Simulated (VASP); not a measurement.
# TiZn7F16 (Immm) in VASP: further runs

The runs below take TiZn7F16 through single point, with PBEsol+U.

Program: VASP 6.6.1. These are calculated values, not measurements. Logs are shortened: lines on timing, memory, paths and dates and some standing lists are left out, and cuts for length are marked.

## 1. The cell of the first run

It takes space group Immm (No. 71, orthorhombic). The conventional cell has a = 6.652 Å, b = 6.652 Å, c = 12.534 Å, α = 90.00°, β = 90.00°, γ = 90.00°. Within 2.7 Å of Ti (site symmetry mmm) lie 6 F at 2.06 to 2.12 Å. Within 2.7 Å of Zn (site symmetry mm2) lie 6 F at 2.01 to 2.03 Å. Zn (site symmetry mmm) has 6 F at 2.03 Å within 2.7 Å. Zn (site symmetry mm2) has 6 F at 2.02 to 2.03 Å within 2.7 Å. Within 2.6 Å of Zn (site symmetry mm2) lie 6 F at 2.00 to 2.04 Å. Within 2.7 Å of F (site symmetry m2m) lie 2 Zn at 2.03 Å and 1 Ti at 2.06 Å and 1 F at 2.53 Å. Within 2.7 Å of F (site symmetry m) lie 3 Zn at 2.01 to 2.04 Å and 1 F at 2.62 Å. F (site symmetry m2m) has 3 Zn at 2.03 to 2.04 Å and 1 F at 2.60 Å within 2.7 Å.

## 2. Single point, PBEsol+U, collinear spin

Input file INCAR:

```
SYSTEM = TiZn7F16
ALGO     = Normal         ! electronic algorithm
EDIFF    = 1E-6           ! SCF threshold, eV
ENCUT    = 520            ! plane-wave cutoff, eV
GGA      = PS             ! functional
ISIF     = 2              ! what is computed and relaxed
ISMEAR   = 0              ! smearing method
ISPIN    = 2              ! spin polarisation
LASPH    = .True.         ! aspherical terms in the spheres
LCHARG   = .True.         ! write CHGCAR
LDAU     = .True.         ! DFT+U
LDAUJ    = 0 0 0        
LDAUL    = 2 -1 -1        ! shell
LDAUPRINT= 1            
LDAUTYPE = 2            
LDAUU    = 3 0 0          ! U, eV
LELF     = .True.         ! ELF
LMAXMIX  = 4              ! l up to which the mixer works
LORBIT   = 11             ! projections on sites
LREAL    = Auto         
LUSENCCL = .False.      
LVHAR    = .True.       
LWAVE    = .False.        ! write WAVECAR
MAGMOM   = 1.33 0 0 0 0 0 0 0 0 0 0 0 0 0 0 0 0 0 0 0 0 0 0 0 ! initial moments
NBANDS   = 126            ! bands
NELM     = 150            ! most SCF steps
PREC     = Accurate       ! precision mode
SIGMA    = 0.05           ! smearing width, eV
```

Input file KPOINTS:

```
k-points
0
Gamma
  4 4 4
  0 0 0
```

Input file POSCAR:

```
TiZn7F16
1.0
    9.4076000000      0.0000000000      0.0000000000
    4.7038000000      4.7038000000      0.0000000000
    4.7038000000      0.0000000000      6.2672000000
Ti Zn F
1 7 16
Direct
    0.0000000000      1.0000000000      0.0000000000
    0.2535504002      1.0000000000      0.4928991996
    0.5000000000      1.0000000000      0.0000000000
    0.7464495998      1.0000000000      0.5071008004
    0.8732584312      0.5000000000      0.2534831376
    0.1267415688      0.5000000000      0.7465168624
    0.3741261370      0.5000000000      0.2517477261
    0.6258738630      0.5000000000      0.7482522739
    0.0000000000      0.3099229135      0.0000000000
    0.2495789467      0.3027659887      0.5008421065
    0.5000000000      0.3046677614      0.0000000000
    0.7504210533      0.3027659887      0.4991578935
    0.5737810634      0.8029502120      0.2465374492
    0.8203185126      0.8029502120      0.7534625508
    0.0683573193      0.7997046902      0.2638759809
    0.3322333002      0.7997046902      0.7361240191
    0.0000000000      0.6900770865      0.0000000000
    0.2495789467      0.6972340113      0.5008421065
    0.5000000000      0.6953322386      0.0000000000
    0.7504210533      0.6972340113      0.4991578935
    0.1796814874      0.1970497880      0.2465374492
    0.4262189366      0.1970497880      0.7534625508
    0.6677666998      0.2002953098      0.2638759809
    0.9316426807      0.2002953098      0.7361240191
```

Potentials or basis: VASP PAW PBE potentials, release 64 (Ti_sv, Zn, F).

Started as:

```sh
> cat potpaw_PBE.64/Ti_sv/POTCAR potpaw_PBE.64/Zn/POTCAR potpaw_PBE.64/F/POTCAR > POTCAR
> mpirun -np 1 vasp_std > vasp.out
```

OUTCAR:

```text
SYSTEM = TiZn7F16
   EDIFF = 1E-6
   ENCUT = 520
   GGA = PS
   ISIF = 2
   ISMEAR = 0
   ISPIN = 2
   LASPH = .True.
   LORBIT = 11
   LREAL = Auto
   NELM = 150
   PREC = Accurate

 ion  position               nearest neighbor table
   1  0.000  0.000  0.000-   9 2.06  17 2.06  15 2.12  24 2.12  23 2.12  16 2.12
   2  0.254  0.000  0.493-  10 2.01  18 2.01  24 2.02  16 2.02  21 2.03  13 2.03
   3  0.500  0.000  0.000-  13 2.03  14 2.03  21 2.03  22 2.03  11 2.03  19 2.03
   4  0.746  0.000  0.507-  20 2.01  12 2.01  15 2.02  23 2.02  14 2.03  22 2.03
   5  0.873  0.500  0.253-  13 2.02  21 2.02  12 2.02  20 2.02   9 2.03  17 2.03
   6  0.127  0.500  0.747-  14 2.02  22 2.02  18 2.02  10 2.02   9 2.03  17 2.03
   7  0.374  0.500  0.252-  23 2.00  15 2.00  18 2.04  10 2.04  19 2.04  11 2.04
   8  0.626  0.500  0.748-  16 2.00  24 2.00  12 2.04  20 2.04  11 2.04  19 2.04
   9  0.000  0.310  0.000-   5 2.03   6 2.03   1 2.06
  10  0.250  0.303  0.501-   2 2.01   6 2.02   7 2.04
  11  0.500  0.305  0.000-   3 2.03   8 2.04   7 2.04
  12  0.750  0.303  0.499-   4 2.01   5 2.02   8 2.04
  13  0.574  0.803  0.247-   5 2.02   2 2.03   3 2.03
  14  0.820  0.803  0.753-   6 2.02   4 2.03   3 2.03
[... 8 lines left out ...]
  23  0.668  0.200  0.264-   7 2.00   4 2.02   1 2.12
  24  0.932  0.200  0.736-   8 2.00   2 2.02   1 2.12

  LATTYP: Found a body centered tetragonal cell.
 ALAT       =     6.6521777547
 C/A-ratio  =     1.8842551210

  Lattice vectors:

 A1 = (   0.0000000000,  -4.7038000000,  -6.2672000000)
 A2 = (   0.0000000000,   4.7038000000,  -6.2672000000)
 A3 = (   4.7038000000,   0.0000000000,   6.2672000000)

Analysis of symmetry for initial positions (statically):
=====================================================================
 Subroutine PRICEL returns:
 Original cell was already a primitive cell.

 Routine SETGRP: Setting up the symmetry group for a
 body centered tetragonal supercell.

 Subroutine GETGRP returns: Found  8 space group operations
 (whereof  8 operations were pure point group operations)
 out of a pool of 16 trial point group operations.

The static configuration has the point symmetry D_2h.

Analysis of symmetry for dynamics (positions and initial velocities):
=====================================================================
 Subroutine PRICEL returns:
 Original cell was already a primitive cell.

 Routine SETGRP: Setting up the symmetry group for a
 body centered tetragonal supercell.

 Subroutine GETGRP returns: Found  8 space group operations
 (whereof  8 operations were pure point group operations)
 out of a pool of 16 trial point group operations.

The dynamic configuration has the point symmetry D_2h.

Analysis of structural, dynamic, and magnetic symmetry:
=====================================================================
 Subroutine PRICEL returns:
 Original cell was already a primitive cell.

 Routine SETGRP: Setting up the symmetry group for a
 body centered tetragonal supercell.

 Subroutine GETGRP returns: Found  8 space group operations
 (whereof  8 operations were pure point group operations)
 out of a pool of 16 trial point group operations.

The overall configuration has the point symmetry D_2h.

 Subroutine INISYM returns: Found  8 space group operations
 (whereof  8 operations are pure point group operations),
 and found     1 'primitive' translations

----------------------------------------------------------------------------------------

                                     Primitive cell

  volume of cell :     277.3328

  direct lattice vectors                    reciprocal lattice vectors
     9.407600000  0.000000000  0.000000000     0.106297036 -0.106297036 -0.079780444
     4.703800000  4.703800000  0.000000000     0.000000000  0.212594073  0.000000000
     4.703800000  0.000000000  6.267200000     0.000000000  0.000000000  0.159560888

  length of vectors
     9.407600000  6.652177755  7.836040472     0.170185308  0.212594073  0.159560888

  position of ions in fractional coordinates (direct lattice)
     0.000000000  0.000000000  0.000000000
[... 144 lines left out ...]
   GGA     = PS    functional components
   LHFCALC =     F    Hartree Fock is set to
   AEXX    =    0.0000 exact exchange contribution
   IVDW    =     0    specifies the selected vdW correction
   LEPSILON=     F    determine dielectric tensor
   LRPA    =     F    only Hartree local field effects (RPA)
 spin polarized calculation
 Gauss-broadening in eV      SIGMA  =   0.05
  energy-cutoff  :      520.00
  volume of cell :      277.33
 maximum number of plane-waves:      7495
 NGX is ok and might be reduce to    70

 number of electron     208.0000022 magnetization       0.2674024

atom =   1  type =  1  l = 2

 onsite density matrix

spin component  1

  0.0571  0.0000 -0.0332  0.0000  0.0000
  0.0000  0.0444  0.0000 -0.0234  0.0000
 -0.0332  0.0000  0.0381  0.0000  0.0000
  0.0000 -0.0234  0.0000  0.0444  0.0000
  0.0000  0.0000  0.0000  0.0000  0.0161

spin component  2

  0.2028  0.0000  0.2398  0.0000  0.0000
  0.0000  0.0512  0.0000 -0.0258  0.0000
  0.2398  0.0000  0.5996  0.0000  0.0000
  0.0000 -0.0258  0.0000  0.0512  0.0000
  0.0000  0.0000  0.0000  0.0000  0.8783

 occupancies and eigenvectors

  o =  0.0131  v = -0.6024 -0.0000 -0.7982  0.0000  0.0000  0.0000  0.0000  0.0000  0.0000  0.0000      0.0000  0.0000  0.0000  0.0000 -0.0000  0.0000  0.0000  0.0000  0.0000  0.0000
  o =  0.0161  v = -0.0000  0.0000 -0.0000  0.0000 -1.0000  0.0000  0.0000  0.0000  0.0000  0.0000      0.0000  0.0000  0.0000  0.0000  0.0000 -0.0000 -0.0000 -0.0000 -0.0000 -0.0000
  o =  0.0210  v =  0.0000 -0.7071  0.0000 -0.7071 -0.0000  0.0000  0.0000  0.0000  0.0000  0.0000      0.0000  0.0000  0.0000  0.0000  0.0000  0.0000  0.0000  0.0000  0.0000  0.0000
  o =  0.0254  v =  0.0000  0.0000  0.0000  0.0000  0.0000  0.0000 -0.7071  0.0000 -0.7071 -0.0000      0.0000  0.0000  0.0000  0.0000  0.0000  0.0000  0.0000  0.0000  0.0000  0.0000
  o =  0.0678  v =  0.0000 -0.7071  0.0000  0.7071 -0.0000  0.0000  0.0000  0.0000  0.0000  0.0000      0.0000  0.0000  0.0000  0.0000  0.0000  0.0000  0.0000  0.0000  0.0000  0.0000
  o =  0.0770  v =  0.0000  0.0000  0.0000  0.0000  0.0000  0.0000 -0.7071  0.0000  0.7071 -0.0000      0.0000  0.0000  0.0000  0.0000  0.0000  0.0000  0.0000  0.0000  0.0000  0.0000
  o =  0.0821  v = -0.7982 -0.0000  0.6024 -0.0000  0.0000 -0.0000 -0.0000 -0.0000 -0.0000 -0.0000      0.0000  0.0000  0.0000  0.0000  0.0000  0.0000  0.0000  0.0000  0.0000  0.0000
  o =  0.0900  v =  0.0000  0.0000  0.0000  0.0000  0.0000  0.9048 -0.0000 -0.4257  0.0000  0.0000      0.0000  0.0000  0.0000  0.0000  0.0000  0.0000  0.0000  0.0000  0.0000  0.0000
  o =  0.7124  v = -0.0000 -0.0000 -0.0000 -0.0000 -0.0000  0.4257  0.0000  0.9048  0.0000 -0.0000      0.0000  0.0000  0.0000  0.0000  0.0000  0.0000 -0.0000  0.0000 -0.0000  0.0000
  o =  0.8783  v =  0.0000  0.0000  0.0000  0.0000  0.0000  0.0000 -0.0000  0.0000 -0.0000  1.0000      0.0000  0.0000  0.0000  0.0000  0.0000  0.0000  0.0000  0.0000  0.0000  0.0000

 number of electron     208.0000022 magnetization      -1.8792717

 Free energy of the ion-electron system (eV)
  ---------------------------------------------------
  ext. energy  EPLUGINS =         0.00000000
  ---------------------------------------------------
  free energy    TOTEN  =      -105.50972755 eV

  energy without entropy =     -105.49966718  energy(sigma->0) =     -105.50469736

 E-fermi :   3.3891     XC(G=0): -10.5931

 val. band max:        3.3836000517   @ k =   0.0000   0.0000   0.2500
 cond. band min:       3.3916443752   @ k =   0.0000   0.0000   0.2500
 fundamental gap:      0.0080443235
 Fermi energy:         3.3890971280

 spin component 1

 k-point     1 :       0.0000    0.0000    0.0000
  band No.  band energies     occupation
      1     -52.5934      1.00000
      2     -29.5683      1.00000
      3     -29.3725      1.00000
      4     -28.3822      1.00000
      5     -22.6600      1.00000
      6     -22.2744      1.00000
[... 2131 lines left out ...]
    115       8.3807      0.00000
    116       8.4864      0.00000
 Fermi energy:         3.3890971280

 spin component 2

 k-point     1 :       0.0000    0.0000    0.0000
  band No.  band energies     occupation
      1     -54.1157      1.00000
      2     -30.8288      1.00000
      3     -30.6934      1.00000
      4     -30.3050      1.00000
      5     -22.6679      1.00000
      6     -22.2853      1.00000
[... 2131 lines left out ...]
    115       8.1689      0.00000
    116       8.4011      0.00000
 [bands above 116 left out]

------------------------ aborting loop because EDIFF is reached ----------------------------------------

  FORCE on cell =-STRESS in cart. coord.  units (eV):
  Direction    XX          YY          ZZ          XY          YZ          ZX
  --------------------------------------------------------------------------------------
  -------------------------------------------------------------------------------------
  Total        5.5923357      5.5923357      6.9566925      0.7003408      0.0000000      0.0000000
  in kB       32.3074415     32.3074415     40.1894575      4.0459337      0.0000000      0.0000000
  external PRESSURE =      34.9347802 kB  Pullay stress =       0.0000000 kB

 VOLUME and BASIS-vectors are now :
 -----------------------------------------------------------------------------
  energy-cutoff  :      520.00
  volume of cell :      277.33
      direct lattice vectors                 reciprocal lattice vectors
     9.407600000  0.000000000  0.000000000     0.106297036 -0.106297036 -0.079780444
     4.703800000  4.703800000  0.000000000     0.000000000  0.212594073  0.000000000
     4.703800000  0.000000000  6.267200000     0.000000000  0.000000000  0.159560888

 POSITION                                       TOTAL-FORCE (eV/Angst)
 -----------------------------------------------------------------------------------
      0.00000      0.00000      0.00000         0.000000     -0.000000      0.000000
      4.70380      0.00000      3.08910        -0.000000     -0.000000     -0.196510
      4.70380      0.00000      0.00000         0.000000     -0.000000      0.000000
      9.40760      0.00000      3.17810         0.000000     -0.000000      0.196510
     11.75950      2.35190      1.58863         0.000000     -0.000000      0.036002
      7.05570      2.35190      4.67857        -0.000000     -0.000000     -0.036002
[... 16 lines left out ...]
      8.46545      0.94215      1.65376         0.164757     -0.164757     -0.255571
     13.16925      0.94215      4.61344         0.164757     -0.164757      0.255571
 -----------------------------------------------------------------------------------
    total drift:                                0.000000      0.000000      0.000000

  FREE ENERGIE OF THE ION-ELECTRON SYSTEM (eV)
  ---------------------------------------------------
  free  energy   TOTEN  =      -105.5097275519 eV

  energy  without entropy=     -105.4996671760  energy(sigma->0) =     -105.50469736

 total charge

# of ion       s       p       d       tot
------------------------------------------
    1        2.110   6.086   1.964  10.160
    2        0.356   0.378   9.957  10.690
    3        0.353   0.373   9.952  10.678
    4        0.356   0.378   9.957  10.690
    5        0.351   0.375   9.954  10.680
    6        0.351   0.375   9.954  10.680
[... 16 lines left out ...]
   23        1.733   4.364   0.000   6.097
   24        1.733   4.364   0.000   6.097
--------------------------------------------------
tot         32.323  78.405  71.644 182.372

 magnetization (x)

# of ion       s       p       d       tot
------------------------------------------
    1       -0.011  -0.008  -1.575  -1.594
    2       -0.005  -0.000  -0.000  -0.005
    3       -0.003  -0.000   0.000  -0.003
    4       -0.005  -0.000  -0.000  -0.005
    5       -0.003  -0.000   0.000  -0.003
    6       -0.003  -0.000   0.000  -0.003
[... 16 lines left out ...]
   23       -0.000   0.001   0.000   0.001
   24       -0.000   0.001   0.000   0.001
--------------------------------------------------
tot         -0.039  -0.014  -1.575  -1.629
```

It took 21 min on 1 × NVIDIA H100 80GB with 1 thread of Intel Xeon Platinum 8481C at 2.70GHz (Sapphire Rapids), shared host; peak memory 2 GiB.

What came out:

| Quantity | Value |
| --- | --- |
| Free energy | -105.5097 eV |
| Pressure | 3.5 GPa |
| Largest force | 0.346 eV/Å |
| Net moment | -1.88 μB per cell |
| Site moments | Ti -1.59; Zn -0.01, -0.00 (each value once); F -0.00, +0.00 (each value once) μB |
| Valence electrons inside the program's atomic spheres | Ti 10.16; Zn 10.69, 10.68 (each value once); F 6.11, 6.08, 6.10 (each value once) |

Forces in eV/Å, atoms in the order of the input:
```
Ti   0.000  0.000  0.000
Zn   0.000  0.000 -0.197
Zn   0.000  0.000  0.000
Zn   0.000  0.000  0.197
Zn   0.000  0.000  0.036
Zn   0.000  0.000 -0.036
Zn   0.000  0.000 -0.063
Zn   0.000  0.000  0.063
F   -0.102 -0.102  0.000
F   -0.020 -0.020  0.005
F    0.020  0.020  0.000
F   -0.020 -0.020 -0.005
F    0.040 -0.040  0.023
F    0.040 -0.040 -0.023
F   -0.165  0.165 -0.256
F   -0.165  0.165  0.256
F    0.102  0.102  0.000
F    0.020  0.020  0.005
F   -0.020 -0.020  0.000
F    0.020  0.020 -0.005
F   -0.040  0.040  0.023
F   -0.040  0.040 -0.023
F    0.165 -0.165 -0.256
F    0.165 -0.165  0.256
```

Levels at points of the mesh, in eV from the Fermi level:
Spin up:
```
           k point  band 99  band 100  band 101  band 102  band 103  band 104  band 105  band 106  band 107  band 108
(0.00, 0.00, 0.00)    -4.91     -4.87     -4.59     -4.54     -4.30     -0.52      2.92      3.02      3.45      3.49
(0.50, 0.00, 0.00)    -4.65     -4.62     -4.37     -4.36     -4.24      1.17      1.47      2.92      3.19      3.20
(0.50, 0.50, 0.50)    -4.83     -4.60     -4.37     -4.35     -4.24      1.20      1.38      2.77      3.29      3.35
(0.00, 0.50, 0.00)    -4.45     -4.41     -4.41     -4.27     -4.24      1.91      2.08      2.81      2.90      3.05
(0.00, 0.00, 0.50)    -4.95     -4.78     -4.63     -4.56     -4.54      1.10      1.35      2.57      2.90      3.10
```
Spin down:
```csv
k point,band 101,band 102,band 103,band 104,band 105,band 106,band 107,band 108,band 109,band 110
"(0.00, 0.00, 0.00)",-4.59,-4.54,-4.33,-0.58,-0.24,-0.03,2.01,2.76,3.44,3.48
"(0.50, 0.00, 0.00)",-4.38,-4.36,-4.24,-0.26,-0.03,1.15,1.43,2.02,2.91,3.17
"(0.50, 0.50, 0.50)",-4.37,-4.36,-4.24,-0.27,-0.05,1.18,1.30,1.92,3.27,3.27
"(0.00, 0.50, 0.00)",-4.41,-4.28,-4.25,-0.29,-0.02,1.89,1.94,2.05,2.75,3.03
"(0.00, 0.00, 0.50)",-4.63,-4.56,-4.54,-0.24,-0.07,1.09,1.30,2.01,2.40,3.14
```

Eigenvalues of the final occupation matrices:
```csv
site,spin,trace,eigenvalues
site 1 d,1,0.20,0.01 0.02 0.02 0.07 0.08
site 1 d,2,1.78,0.03 0.08 0.09 0.71 0.88
```

Caveat: the cell stands under pressure; the PAW data sets were made with another functional, which shifts forces and pressure a little.

## 3. Single point, PBEsol+U, collinear spin

Input file INCAR:

```
SYSTEM = TiZn7F16
  PREC = Accurate
  ENCUT = 520
  EDIFF = 1E-6
  ISMEAR = 0
  SIGMA = 0.05
  LREAL = Auto
  LASPH = .True.
  NELM = 150
  ALGO = Normal
  ISIF = 2
  LWAVE = .False.
  LCHARG = .False.
  ISPIN = 2
  MAGMOM = 1.47 0 0 0 0 0 0 0 0 0 0 0 0 0 0 0 0 0 0 0 0 0 0 0
  LORBIT = 11
  NUPDOWN = 2.0
  LMAXMIX = 4
  LDAU = .True.
  LDAUTYPE = 2
  LDAUL = 2 -1 -1
  LDAUU = 3 0 0
  LDAUJ = 0 0 0
  LDAUPRINT = 1
  GGA = PS
  NBANDS = 126
  LUSENCCL = .False.
```

Input file KPOINTS:

```
regular mesh
0
Gamma
  4 4 4
  0 0 0
```

POSCAR is that of step 2.

Potentials or basis: VASP PAW PBE potentials, release 64 (Ti_sv, Zn, F).

Started as:

```sh
> cat potpaw_PBE.64/Ti_sv/POTCAR potpaw_PBE.64/Zn/POTCAR potpaw_PBE.64/F/POTCAR > POTCAR
> mpirun -np 1 vasp_std > vasp.out
```

Run time: 7.7 min. Hardware: 1 × NVIDIA H100 80GB with 1 thread of Intel Xeon Platinum 8481C at 2.70GHz (Sapphire Rapids), shared host; peak memory 1.9 GiB.

Results (log left out):

```yaml
Free_energy: -105.5211 eV
Pressure: 3.5 GPa
Largest_force: 0.308 eV/Å
Net_moment: 2.00 μB per cell
Site_moments: Ti +1.59; Zn +0.01; F +0.00 μB
Valence_electrons_inside_the_program's_atomic_spheres: Ti 10.16; Zn 10.69, 10.68 (each value once); F 6.11, 6.08, 6.10 (each value once)
```

Forces in eV/Å, atoms in the order of the input:
```
Ti   0.000  0.000  0.000
Zn   0.000  0.000 -0.158
Zn   0.000  0.000  0.000
Zn   0.000  0.000  0.158
Zn   0.000  0.000  0.096
Zn   0.000  0.000 -0.096
Zn   0.000  0.000 -0.057
Zn   0.000  0.000  0.057
F   -0.182 -0.182  0.000
F   -0.025 -0.025  0.019
F    0.011  0.011  0.000
F   -0.025 -0.025 -0.019
F    0.049 -0.049  0.014
F    0.049 -0.049 -0.014
F   -0.127  0.127 -0.251
F   -0.127  0.127  0.251
F    0.182  0.182  0.000
F    0.025  0.025  0.019
F   -0.011 -0.011  0.000
F    0.025  0.025 -0.019
F   -0.049  0.049  0.014
F   -0.049  0.049 -0.014
F    0.127 -0.127 -0.251
F    0.127 -0.127  0.251
```

Stress tensor (GPa, compression positive):
```
3.21 0.23 0.00
0.23 3.21 0.00
0.00 0.00 4.12
```

Eigenvalues of the final occupation matrices:
```csv
site,spin,trace,eigenvalues
site 1 d,1,1.78,0.03 0.08 0.09 0.73 0.86
site 1 d,2,0.20,0.01 0.02 0.02 0.07 0.08
```

Caveat: the cell stands under pressure; the PAW data sets were made with another functional, which shifts forces and pressure a little; the total moment is fixed, so each spin has its own Fermi level and the state may be an excited one.
